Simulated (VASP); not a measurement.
Here is a VASP 6.6.1 calculation.

INCAR

```
SYSTEM = Ti
PREC     = Accurate       ! precision mode
ENCUT    = 520            ! plane-wave cutoff, eV
EDIFF    = 1E-6           ! SCF threshold, eV
ISMEAR   = -1             ! smearing method
SIGMA    = 0.05           ! smearing width, eV
LREAL    = .False.        ! projectors in reciprocal space
LASPH    = .True.         ! aspherical terms in the spheres
NELM     = 150            ! most SCF steps
ALGO     = Normal         ! electronic algorithm
ISIF     = 2              ! what is computed and relaxed
LWAVE    = .False.        ! write WAVECAR
LCHARG   = .False.        ! write CHGCAR
ISPIN    = 2              ! spin polarisation
MAGMOM   = 1.645 1.645    ! initial moments
LORBIT   = 11             ! projections on sites
LMAXMIX  = 4              ! l up to which the mixer works
GGA      = PE             ! functional
NBANDS   = 23             ! bands
```

The input KPOINTS:

```
regular mesh
0
Gamma
  15 15 15
  0 0 0
```

Contents of POSCAR:

```
Ti
1.0
    0.0000000000      2.9748030920      2.9748030920
    2.9748030920      0.0000000000      2.9748030920
    2.9748030920      2.9748030920      0.0000000000
Ti
2
Direct
    0.1250000000      0.1250000000      0.1250000000
    0.8750000000      0.8750000000      0.8750000000
```

Potentials or basis: VASP PAW PBE potentials, release 64 (Ti_sv).

Command:

```console
$ cat potpaw_PBE.64/Ti_sv/POTCAR > POTCAR
$ mpirun -np 1 vasp_std > vasp.out
```

Question: Estimate the net moment.

Answer: 4.42 μB per cell.

Question: Estimate the site moments.

Answer: Ti +1.73 μB.

Question: Predict the pressure.

Answer: 1.0 GPa.

The PBE single point behind this (2 atoms in its input) needed 7.2 min of wall time on one MPI rank of Intel Xeon 8259CL. The host was shared with other jobs, which can slow a run.
